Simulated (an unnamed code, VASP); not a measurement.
## HC6: VASP beside the unnamed code

```
CELL_PARAMETERS angstrom
4.88891 0.00000 0.00000
-1.22223 8.78428 0.00000
0.00000 0.00000 22.74730
ATOMIC_POSITIONS crystal
C 0.01936 0.07744 0.17585
C 0.51936 0.07744 0.17585
C 0.27420 0.09680 0.20595
C 0.77420 0.09680 0.20595
C 0.28388 0.13552 0.26617
C 0.78388 0.13552 0.26617
C 0.03862 0.15447 0.29549
C 0.53862 0.15447 0.29549
C 0.04882 0.19529 0.35836
C 0.54882 0.19529 0.35836
C 0.30311 0.21243 0.38454
C 0.80311 0.21243 0.38454
H 0.04882 0.14348 0.46060
H 0.04882 0.24710 0.46060
```

Alike in both runs: task single point; functional LDA; k mesh 6 × 3 × 1; occupations gaussian, width 0.1 eV; no spin polarisation.

```csv
,VASP,unnamed code
version,VASP 6.6.1,unnamed code
potentials or method,"VASP PAW LDA potentials, release 64 (C, H)","scalar-relativistic, plane waves, PAW"
plane-wave cutoff (eV),520,420
valence electrons in the cell,50,50
```

VASP gave:

```
gap on the k mesh at the Fermi level (eV) : 0.05
least direct gap on the mesh (eV)         : 0.05
rms of the force components (eV/Å)        : 0.995
```

What did the unnamed code give for the same quantities?

gap on the k mesh at the Fermi level (eV): 0.05; least direct gap on the mesh (eV): 0.05; rms of the force components (eV/Å): 1.003.

The unnamed code warns that its potentials were made for another functional, while VASP's fit it. LDA's correlation is that of Perdew and Zunger in VASP and of Perdew and Wang (1992) in the unnamed code. Atom by atom the forces differ by 0.024 eV/Å (rms over components).

Run times:

- unnamed code: 82 s of wall time on 1 thread of an Arm Neoverse N1, started by `dft run input.yaml --threads 1 --pin off --max-ram 3072MiB --backend cpu --events-out ev --progress --plain --runs-dir out`.

Each time is that of a single run on a shared host, so it is rough. A run may also have computed things that aren't shown. The unnamed code was a development build. These times show the scale of the cost.
